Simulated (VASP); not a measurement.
## ScCl: single point with PBE+D3(BJ)

System: ScCl, a slab with vacuum.

```
CELL_PARAMETERS angstrom
3.47694 0.00000 0.00000
-1.73847 3.01111 0.00000
0.00000 0.00000 25.80141
ATOMIC_POSITIONS crystal
Cl 0.00000 0.00000 0.38885
Cl 0.00000 0.00000 0.61115
Sc 0.33333 0.66667 0.45110
Sc 0.66667 0.33333 0.54890
```

```yaml
Program: VASP 6.6.1
Task: single point
Functional: PBE
Dispersion: D3(BJ)
Potentials_or_basis: VASP PAW PBE potentials, release 64 (Cl, Sc_sv)
Cutoff: 400 eV
k_mesh: 12 × 12 × 1
Occupations: gaussian, width 0.05 eV
Spin: no spin polarisation
```

* Largest force: 0.037 eV/Å
* Band gap on the k mesh: zero (bands 18 and 19 overlap by 0.24 eV)
* Dispersion energy per atom: -0.240 eV

Forces in eV/Å, atoms in the order of the input:
```
Cl   0.000  0.000 -0.037
Cl   0.000  0.000  0.037
Sc   0.000  0.000  0.029
Sc   0.000  0.000 -0.029
```

Levels at points of the mesh, in eV from the Fermi level:
```tsv
k point	band 16	band 17	band 18	band 19	band 20	band 21
(0.00, 0.00, 0.00)	-3.90	-1.92	0.11	1.43	1.43	1.61
(0.50, 0.00, 0.00)	-4.40	-0.51	-0.24	-0.13	1.03	2.02
```

It took 2.5 min on 1 thread of Intel Xeon 8481C (shared host), peak memory 0.34 GiB.
